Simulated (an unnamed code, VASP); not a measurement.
# Sb in VASP and in the unnamed code

```xyz
1
Lattice="0.1734 2.3885 2.4959 2.4173 0.0647 2.6045 2.3205 2.4004 0.1615" Properties=species:S:1:pos:R:3 pbc="T T T"
Sb    0.0000    0.0000    0.0000
```

Change from the starting cell: cell sheared at random, sigma 0.03, atoms nudged by 0.01 Å.

Alike in both runs: functional PBE-based screened hybrid with a share of 0.25 of exact exchange and HFSCREEN = 0.3; k mesh 5 × 5 × 5; occupations fermi-dirac, width 0.05 eV; no spin polarisation.

```csv
,VASP,unnamed code
version,VASP 6.6.1,unnamed code
potentials or method,"VASP PAW PBE potentials, release 64 (Sb)",unnamed-code PAW
plane-wave cutoff (eV),520,420
valence electrons in the cell,5,15
task,single point,band structure
```

```csv
,VASP,unnamed code,unnamed code less VASP
gap on the k mesh at the Fermi level (eV),none,none,-
pressure (GPa),-0.5,0.5,+0.99
"traceless stress, the component that is largest in VASP (GPa)",1.83,1.66,-0.170
```

VASP's potentials were made for PBE, not for PBE-based screened hybrid. A gap of «none» marks a metal or a gap that the smearing closes. VASP's potentials hold 5 valence electrons a cell and the unnamed code's 15, so a difference there can come from the potentials and not from the codes.

The k mesh is coarse, so the values compare programs but aren't converged. Neither program's run includes spin-orbit coupling.

Run times:

|  | VASP | unnamed code |
| --- | --- | --- |
| wall time | not given | 38 s |
| run on | 1 core | 2 threads |
| processor | Intel Xeon Platinum 8259CL (Skylake/Cascade Lake) | AMD EPYC 7R13 (Zen 3) |
| GPUs | none | 1 NVIDIA H100 GPU |
| launch command | `mpirun -np 1 vasp_std > vasp.out` | not recorded |

Each run was timed once on a shared host, so it is rough. A run may also have computed things that aren't shown. The unnamed code was a development build.
